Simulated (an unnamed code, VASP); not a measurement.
GaAs: VASP beside the unnamed code

The input POSCAR:

```
GaAs
1.0
    0.0000000000      2.8268500000      2.8268500000
    2.8268500000      0.0000000000      2.8268500000
    2.8268500000      2.8268500000      0.0000000000
As Ga
1 1
Direct
    0.7500000000      0.7500000000      0.7500000000
    0.0000000000      0.0000000000      0.0000000000
```

File INCAR.step1:

```
SYSTEM = GaAs
PREC     = Accurate       ! precision mode
ENCUT    = 520            ! plane-wave cutoff, eV
EDIFF    = 1E-5           ! SCF threshold, eV
ISMEAR   = -1             ! smearing method
SIGMA    = 0.05           ! smearing width, eV
LREAL    = .FALSE.        ! projectors in reciprocal space
LASPH    = .TRUE.         ! aspherical terms in the spheres
NELM     = 60             ! most SCF steps
ALGO     = Normal         ! electronic algorithm
ISIF     = 2              ! what is computed and relaxed
LWAVE    = .TRUE.         ! write WAVECAR
LCHARG   = .FALSE.        ! write CHGCAR
GGA      = PE             ! functional
NBANDS   = 16             ! bands
```

File INCAR.step2:

```
SYSTEM = GaAs
PREC     = Accurate       ! precision mode
ENCUT    = 520            ! plane-wave cutoff, eV
EDIFF    = 1E-6           ! SCF threshold, eV
ISMEAR   = -1             ! smearing method
SIGMA    = 0.05           ! smearing width, eV
LREAL    = .FALSE.        ! projectors in reciprocal space
LASPH    = .TRUE.         ! aspherical terms in the spheres
NELM     = 60             ! most SCF steps
ALGO     = Normal         ! electronic algorithm
ISIF     = 2              ! what is computed and relaxed
LWAVE    = .FALSE.        ! write WAVECAR
LCHARG   = .FALSE.        ! write CHGCAR
GGA      = PS             ! functional
LHFCALC  = .TRUE.         ! exact exchange
AEXX     = 0.25           ! exact-exchange fraction
HFSCREEN = 0.207          ! screening, 1/A
PRECFOCK = Normal       
ISTART   = 1            
NBANDS   = 16             ! bands
```

The input KPOINTS:

```
regular mesh
0
G
  4 4 4
  0 0 0
```

Contents of input.yaml:

```yaml
crystal:
  lattice:
    - [0.0, 2.82685, 2.82685]
    - [2.82685, 0.0, 2.82685]
    - [2.82685, 2.82685, 0.0]
  atoms:
    - { symbol: As, position: [0.75, 0.75, 0.75] }
    - { symbol: Ga, position: [0.0, 0.0, 0.0] }
hamiltonian:
  xc:
    exchange: hjs_pbesol
    correlation: pbesol
    exx: { coeff: 0.25, omega: 0.207 }
  pseudopotentials: { kind: paw }
kpoints:
  mp_grid: { grid: [4, 4, 4] }
scf:
  occupations: { method: fermi_dirac, width: 0.05 }
output:
  forces: true
  stress: true
  eigenvalues: true
```

Alike in both runs: task single point; functional PBEsol-based screened hybrid with a share of 0.25 of exact exchange and HFSCREEN = 0.207; k mesh 4 × 4 × 4; occupations fermi-dirac, width 0.05 eV; no spin polarisation.

|  | VASP | unnamed code |
| --- | --- | --- |
| version | VASP 6.6.1 | unnamed code |
| potentials or method | VASP PAW PBE potentials, release 64 (As, Ga_d) | unnamed-code PAW |
| plane-wave cutoff (eV) | 520 | 420 |
| valence electrons in the cell | 18 | 28 |

The unnamed code gave:

```
gap on the k mesh at the Fermi level (eV) : 1.36
least direct gap on the mesh (eV)         : 1.36
pressure (GPa)                            : -0.7
```

Task: Which values does VASP return?

Result: gap on the k mesh at the Fermi level (eV): 1.37; least direct gap on the mesh (eV): 1.37; pressure (GPa): -0.9.

VASP's potentials were made for PBE, not for PBEsol-based screened hybrid. VASP's potentials hold 18 valence electrons a cell and the unnamed code's 28, so a difference there can come from the potentials and not from the codes.

The k mesh is coarse, so the values compare programs but aren't converged.

Run times:

|  | VASP | unnamed code |
| --- | --- | --- |
| wall time | not given | 10 s |
| run on | 1 core | 2 threads |
| processor | AMD EPYC 7R43 (Zen 3) | Arm Neoverse V1 |
| launch command | `mpirun -np 1 vasp_std > vasp.out` | `dft run input.yaml --threads 2 --pin off --max-ram 5632MiB --backend cpu --events-out ev --progress --plain --runs-dir out` |

Each run was timed once on a shared host, so it is rough. A run may also have computed things that aren't shown. The unnamed code was a development build. These times show the scale of the cost.
